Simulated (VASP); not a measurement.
# Mn in VASP: further runs

Mn is run at these levels: PBE; tasks: density of states, electric field gradients.

All numbers are computed with VASP 6.6.1; they aren't measurements. Logs are shortened: lines on timing, memory, paths and dates and some standing lists are left out, and cuts for length are marked.

### Step 1. The cell of the first run

The structure is cubic, space group Fd-3m (No. 227). Conventional cell: a = 4.951 Å, b = 4.951 Å, c = 4.951 Å, α = 90.00°, β = 90.00°, γ = 90.00°. Within 2.8 Å of Mn (site symmetry -43m) lie 4 Mn at 2.14 Å.

### Step 2. Density of states, PBE, collinear spin, ferromagnetic start

The input, POSCAR:

```
Mn
1.0
    0.0000000000      2.4757382800      2.4757382800
    2.4757382800      0.0000000000      2.4757382800
    2.4757382800      2.4757382800      0.0000000000
Mn
2
Direct
    0.0000000000      0.0000000000      0.0000000000
    0.2500000000      0.2500000000      0.2500000000
```

The input, INCAR.step1:

```
ALGO = Normal ; EDIFF = 1E-6
ENCUT = 520 ; GGA = PE
ISIF = 2 ; ISMEAR = -1
ISPIN = 2 ; LASPH = T
LCHARG = T ; LMAXMIX = 4
LREAL = F ; LWAVE = F
MAGMOM = 4 4 ; NBANDS = 24
NELM = 150 ; PREC = Accurate
SIGMA = 0.05
```

The input, KPOINTS.step1:

```
k-points
0
Gamma
  13 13 13
```

The input, INCAR.step2:

```
ALGO = Normal ; EDIFF = 1E-6
ENCUT = 520 ; GGA = PE
ICHARG = 11 ; ISIF = 2
ISMEAR = -5 ; ISPIN = 2
LASPH = T ; LCHARG = F
LMAXMIX = 4 ; LORBIT = 11
LREAL = F ; LWAVE = F
MAGMOM = 4 4 ; NBANDS = 24
NEDOS = 2001 ; NELM = 150
PREC = Accurate ; SIGMA = 0.05
```

The input, KPOINTS.step2:

```
k-points
0
Gamma
  20 20 20
```

Potentials or basis: VASP PAW PBE potentials, release 64 (Mn_pv).

Started as:

```bash
$ cat potpaw_PBE.64/Mn_pv/POTCAR > POTCAR
$ cp INCAR.step1 INCAR
$ cp KPOINTS.step1 KPOINTS
$ mpirun -np 1 vasp_std > vasp.out
$ cp INCAR.step2 INCAR
$ cp KPOINTS.step2 KPOINTS
$ mpirun -np 1 vasp_std > vasp.out
```

OUTCAR:

```text
EDIFF = 1E-6
   ENCUT = 520
   GGA = PE
   ICHARG = 11
   ISIF = 2
   ISMEAR = -5
   ISPIN = 2
   LASPH = T
   LORBIT = 11
   LREAL = F
   NELM = 150
   PREC = Accurate

 ion  position               nearest neighbor table
   1  0.000  0.000  0.000-   2 2.14   2 2.14   2 2.14   2 2.14
   2  0.250  0.250  0.250-   1 2.14   1 2.14   1 2.14   1 2.14

  LATTYP: Found a face centered cubic cell.
 ALAT       =     4.9514765600

  Lattice vectors:

 A1 = (   0.0000000000,   2.4757382800,   2.4757382800)
 A2 = (   2.4757382800,   0.0000000000,   2.4757382800)
 A3 = (   2.4757382800,   2.4757382800,   0.0000000000)

Analysis of symmetry for initial positions (statically):
=====================================================================
 Subroutine PRICEL returns:
 Original cell was already a primitive cell.

 Routine SETGRP: Setting up the symmetry group for a
 face centered cubic supercell.

 Subroutine GETGRP returns: Found 48 space group operations
 (whereof 24 operations were pure point group operations)
 out of a pool of 48 trial point group operations.

The static configuration has the point symmetry T_d .
 The point group associated with its full space group is O_h .

Analysis of symmetry for dynamics (positions and initial velocities):
=====================================================================
 Subroutine PRICEL returns:
 Original cell was already a primitive cell.

 Routine SETGRP: Setting up the symmetry group for a
 face centered cubic supercell.

 Subroutine GETGRP returns: Found 48 space group operations
 (whereof 24 operations were pure point group operations)
 out of a pool of 48 trial point group operations.

The dynamic configuration has the point symmetry T_d .
 The point group associated with its full space group is O_h .

Analysis of structural, dynamic, and magnetic symmetry:
=====================================================================
 Subroutine PRICEL returns:
 Original cell was already a primitive cell.

 Routine SETGRP: Setting up the symmetry group for a
 face centered cubic supercell.

 Subroutine GETGRP returns: Found 48 space group operations
 (whereof 24 operations were pure point group operations)
 out of a pool of 48 trial point group operations.

The overall configuration has the point symmetry T_d .
 The point group associated with its full space group is O_h .

 Subroutine INISYM returns: Found 48 space group operations
 (whereof 24 operations are pure point group operations),
 and found     1 'primitive' translations

[... 113 lines left out ...]
   IALGO  =     38    algorithm
   IMIX   =      4    mixing-type and parameters
     AMIX     =   0.40;   BMIX     =  1.00
     AMIX_MAG =   1.60;   BMIX_MAG =  1.00
  volume/ion in A,a.u.               =      15.17       102.40
  Fermi-wavevector in a.u.,A,eV,Ry     =   1.554836  2.938214 32.892283  2.417515
  Thomas-Fermi vector in A             =   2.658864
   LORBIT       =     11    0 simple, 1 ext, 2 COOP (PROOUT), +10 PAW based schemes
   GGA     = PE    functional components
   LHFCALC =     F    Hartree Fock is set to
   AEXX    =    0.0000 exact exchange contribution
   IVDW    =     0    specifies the selected vdW correction
   LEPSILON=     F    determine dielectric tensor
   LRPA    =     F    only Hartree local field effects (RPA)
 spin polarized calculation
 Fermi weights with tetrahedron method with Bloechl corrections
  energy-cutoff  :      520.00
  volume of cell :       30.35
 maximum number of plane-waves:       869
 NGX is ok and might be reduce to    28

 number of electron      25.9999972 magnetization      -0.0000882

 Free energy of the ion-electron system (eV)
  ---------------------------------------------------
  ext. energy  EPLUGINS =         0.00000000
  ---------------------------------------------------
  free energy    TOTEN  =       -15.18057740 eV

  energy without entropy =      -15.18057740  energy(sigma->0) =      -15.18057740

 E-fermi :   6.0419     XC(G=0): -11.6944

 val. band max:        6.0926990457   @ k =  -0.4500   0.5000   0.0500
 cond. band min:       6.0190169445   @ k =  -0.4000   0.5000   0.1000
 fundamental gap:     -0.0736821011
 Fermi energy:         6.0419036791

 spin component 1

 k-point     1 :       0.0000    0.0000    0.0000
  band No.  band energies     occupation
      1     -41.8429      1.00000
      2     -41.8429      1.00000
      3     -41.8429      1.00000
      4     -41.1279      1.00000
      5     -41.1279      1.00000
      6     -41.1279      1.00000
[... 637 lines left out ...]
     23      21.6864      0.00000
     24      24.5000      0.00000

 [... further k-points ...]

 spin component 2

 k-point     1 :       0.0000    0.0000    0.0000
  band No.  band energies     occupation
      1     -41.8430      1.00000
      2     -41.8430      1.00000
      3     -41.8430      1.00000
      4     -41.1279      1.00000
      5     -41.1279      1.00000
      6     -41.1279      1.00000
[... 637 lines left out ...]
     23      21.6863      0.00000
     24      24.4999      0.00000

 [... further k-points ...]
[... 5 lines left out ...]
  --------------------------------------------------------------------------------------
  -------------------------------------------------------------------------------------
  Total       -0.1212399     -0.1212399     -0.1212399      0.0000000     -0.0000000      0.0000000
  in kB       -6.4004696     -6.4004696     -6.4004696      0.0000000     -0.0000000      0.0000000
  external PRESSURE =      -6.4004696 kB  Pullay stress =       0.0000000 kB

 VOLUME and BASIS-vectors are now :
 -----------------------------------------------------------------------------
  energy-cutoff  :      520.00
  volume of cell :       30.35
      direct lattice vectors                 reciprocal lattice vectors
     0.000000000  2.475738280  2.475738280    -0.201959958  0.201959958  0.201959958
     2.475738280  0.000000000  2.475738280     0.201959958 -0.201959958  0.201959958
     2.475738280  2.475738280  0.000000000     0.201959958  0.201959958 -0.201959958

 POSITION                                       TOTAL-FORCE (eV/Angst)
 -----------------------------------------------------------------------------------
      0.00000      0.00000      0.00000        -0.000000     -0.000000     -0.000000
      1.23787      1.23787      1.23787         0.000000      0.000000      0.000000
 -----------------------------------------------------------------------------------
    total drift:                                0.000000      0.000000      0.000000

  FREE ENERGIE OF THE ION-ELECTRON SYSTEM (eV)
  ---------------------------------------------------
  free  energy   TOTEN  =       -15.1805773996 eV

  energy  without entropy=      -15.1805773996  energy(sigma->0) =      -15.18057740

 total charge

# of ion       s       p       d       tot
------------------------------------------
    1        0.482   6.261   5.307  12.050
    2        0.482   6.261   5.307  12.050
--------------------------------------------------
tot          0.963  12.523  10.615  24.101

 magnetization (x)

# of ion       s       p       d       tot
------------------------------------------
    1       -0.000  -0.000  -0.000  -0.000
    2       -0.000  -0.000  -0.000  -0.000
--------------------------------------------------
tot         -0.000  -0.000  -0.000  -0.000
```

OUTCAR.step1:

```text
EDIFF = 1E-6
   ENCUT = 520
   GGA = PE
   ISIF = 2
   ISMEAR = -1
[... 1543 lines left out ...]
 -----------------------------------------------------------------------------------
      0.00000      0.00000      0.00000         0.000000     -0.000000      0.000000
      1.23787      1.23787      1.23787        -0.000000      0.000000     -0.000000
 -----------------------------------------------------------------------------------
    total drift:                                0.000000      0.000000      0.000000

  FREE ENERGIE OF THE ION-ELECTRON SYSTEM (eV)
  ---------------------------------------------------
  free  energy   TOTEN  =       -15.1866194094 eV

  energy  without entropy=      -15.1732265677  energy(sigma->0) =      -15.17992299
```

OSZICAR.step1:

```text
N       E                     dE             d eps       ncg     rms          rms(c)
DAV:   1     0.273816146540E+03    0.27382E+03   -0.15306E+04  8144   0.142E+03
DAV:   2    -0.186876985856E+01   -0.27568E+03   -0.26353E+03  8288   0.397E+02
DAV:   3    -0.127686793638E+02   -0.10900E+02   -0.10839E+02  9432   0.922E+01
DAV:   4    -0.128932625050E+02   -0.12458E+00   -0.12457E+00  9000   0.957E+00
DAV:   5    -0.128959850943E+02   -0.27226E-02   -0.27226E-02  9592   0.142E+00    0.219E+01
DAV:   6    -0.145181781204E+02   -0.16222E+01   -0.61518E+00  8952   0.246E+01    0.604E+00
DAV:   7    -0.150585839090E+02   -0.54041E+00   -0.51159E-01  9024   0.671E+00    0.483E+00
DAV:   8    -0.151849377499E+02   -0.12635E+00   -0.90264E-02  8976   0.282E+00    0.154E+00
DAV:   9    -0.151862798077E+02   -0.13421E-02   -0.22886E-02  9320   0.119E+00    0.755E-01
DAV:  10    -0.151857372350E+02    0.54257E-03   -0.36965E-03  9200   0.636E-01    0.376E-01
DAV:  11    -0.151864601291E+02   -0.72289E-03   -0.12688E-03  8912   0.394E-01    0.152E-01
DAV:  12    -0.151866194972E+02   -0.15937E-03   -0.13240E-04  9016   0.121E-01    0.155E-02
DAV:  13    -0.151866210766E+02   -0.15794E-05   -0.40586E-06  8576   0.206E-02    0.108E-02
DAV:  14    -0.151866198459E+02    0.12306E-05   -0.50759E-07  5432   0.712E-03    0.455E-03
DAV:  15    -0.151866194094E+02    0.43657E-06   -0.17847E-07  4280   0.437E-03
   1 F= -.15186619E+02 E0= -.15179923E+02  d E =-.133928E-01  mag=    -0.0001
```

Wall time 5.9 min (1 thread of Intel Xeon Platinum 8259CL at 2.50GHz (Skylake/Cascade Lake), shared host); peak memory 0.36 GiB.

Results:

| Item | Value |
| --- | --- |
| Net moment | 0.00 μB per cell |
| Valence electrons inside the program's atomic spheres | Mn 12.05 |

Caveat: the starting moments collapsed, and a magnetic state may lie lower; tetrahedron occupations give inexact forces and stress in metals.

### Step 3. Electric field gradients, PBE, collinear spin, ferromagnetic start

The input, INCAR:

```
PREC = Accurate
ENCUT = 520
EDIFF = 1E-8
ISMEAR = -1
SIGMA = 0.05
LREAL = F
LASPH = T
NELM = 150
ALGO = Normal
ISIF = 2
LWAVE = F
LCHARG = F
ISPIN = 2
MAGMOM = 4 4
LORBIT = 11
LMAXMIX = 4
GGA = PE
LEFG = T
NBANDS = 24
```

The input, KPOINTS:

```
Automatic mesh
0
Gamma
  13 13 13
```

POSCAR is that of step 2.

Potentials or basis: VASP PAW PBE potentials, release 64 (Mn_pv).

Started as:

```bash
$ cat potpaw_PBE.64/Mn_pv/POTCAR > POTCAR
$ mpirun -np 1 vasp_std > vasp.out
```

OUTCAR:

```text
PREC = Accurate
   ENCUT = 520
   EDIFF = 1E-8
   ISMEAR = -1
   LREAL = F
   LASPH = T
   NELM = 150
   ISIF = 2
   ISPIN = 2
   LORBIT = 11
   GGA = PE

 ion  position               nearest neighbor table
   1  0.000  0.000  0.000-   2 2.14   2 2.14   2 2.14   2 2.14
   2  0.250  0.250  0.250-   1 2.14   1 2.14   1 2.14   1 2.14

  LATTYP: Found a face centered cubic cell.
 ALAT       =     4.9514765600

  Lattice vectors:

 A1 = (   0.0000000000,   2.4757382800,   2.4757382800)
 A2 = (   2.4757382800,   0.0000000000,   2.4757382800)
 A3 = (   2.4757382800,   2.4757382800,   0.0000000000)

[... 1543 lines left out ...]

 Electric field gradients after diagonalization (V/A^2)
 (convention: |V_zz| > |V_xx| > |V_yy|)
----------------------------------------------------------------------
 ion       V_xx      V_yy      V_zz     asymmetry (V_yy - V_xx)/ V_zz
----------------------------------------------------------------------
   1       0.002     0.002    -0.003       0.000
   2       0.002     0.002    -0.003       0.000
----------------------------------------------------------------------

           NMR quadrupolar parameters

 Cq : quadrupolar parameter    Cq=e*Q*V_zz/h
 eta: asymmetry parameters     (V_yy - V_xx)/ V_zz
 Q  : nuclear electric quadrupole moment in mb (millibarn)
----------------------------------------------------------------------
 ion       Cq(MHz)       eta       Q (mb)
----------------------------------------------------------------------
   1      -0.000       0.000       1.000
   2      -0.000       0.000       1.000
----------------------------------------------------------------------

 total charge

# of ion       s       p       d       tot
------------------------------------------
    1        0.482   6.260   5.310  12.052
    2        0.482   6.260   5.310  12.052
--------------------------------------------------
tot          0.963  12.519  10.620  24.103

 magnetization (x)

# of ion       s       p       d       tot
------------------------------------------
    1       -0.000  -0.000  -0.000  -0.000
    2       -0.000  -0.000  -0.000  -0.000
--------------------------------------------------
tot         -0.000  -0.000  -0.000  -0.000
```

OSZICAR:

```text
N       E                     dE             d eps       ncg     rms          rms(c)
DAV:   1     0.273816146540E+03    0.27382E+03   -0.15306E+04  8144   0.142E+03
DAV:   2    -0.186876985856E+01   -0.27568E+03   -0.26353E+03  8288   0.397E+02
DAV:   3    -0.127686793638E+02   -0.10900E+02   -0.10839E+02  9432   0.922E+01
DAV:   4    -0.128932625050E+02   -0.12458E+00   -0.12457E+00  9000   0.957E+00
DAV:   5    -0.128959850943E+02   -0.27226E-02   -0.27226E-02  9592   0.142E+00    0.219E+01
DAV:   6    -0.145181781204E+02   -0.16222E+01   -0.61518E+00  8952   0.246E+01    0.604E+00
DAV:   7    -0.150585839090E+02   -0.54041E+00   -0.51159E-01  9024   0.671E+00    0.483E+00
DAV:   8    -0.151849377499E+02   -0.12635E+00   -0.90264E-02  8976   0.282E+00    0.154E+00
DAV:   9    -0.151862798077E+02   -0.13421E-02   -0.22886E-02  9320   0.119E+00    0.755E-01
DAV:  10    -0.151857372350E+02    0.54257E-03   -0.36965E-03  9200   0.636E-01    0.376E-01
DAV:  11    -0.151864601291E+02   -0.72289E-03   -0.12688E-03  8912   0.394E-01    0.152E-01
DAV:  12    -0.151866194972E+02   -0.15937E-03   -0.13240E-04  9016   0.121E-01    0.155E-02
DAV:  13    -0.151866210779E+02   -0.15807E-05   -0.40692E-06  8952   0.206E-02    0.108E-02
DAV:  14    -0.151866198507E+02    0.12272E-05   -0.53627E-07  9344   0.707E-03    0.461E-03
DAV:  15    -0.151866194067E+02    0.44402E-06   -0.14954E-07  9216   0.388E-03    0.883E-04
DAV:  16    -0.151866193985E+02    0.81554E-08   -0.67799E-09  5528   0.877E-04
   1 F= -.15186619E+02 E0= -.15179923E+02  d E =-.133926E-01  mag=     0.0000
```

Wall time 2.5 min (1 thread of Intel Xeon Platinum 8259CL at 2.50GHz (Skylake/Cascade Lake), shared host); peak memory 0.23 GiB.

What came out:

```
Free energy                                           : -15.1866 eV
Pressure                                              : 0.5 GPa
Band gap on the k mesh                                : zero (filled and empty bands overlap)
Net moment                                            : 0.00 μB per cell
Valence electrons inside the program's atomic spheres : Mn 12.05
```

Caveat: the starting moments collapsed, and a magnetic state may lie lower; without QUAD_EFG the Cq values of the log hold for a quadrupole moment of 1 mb, not for the nuclei.

(Part 1 of 3 ends here.)
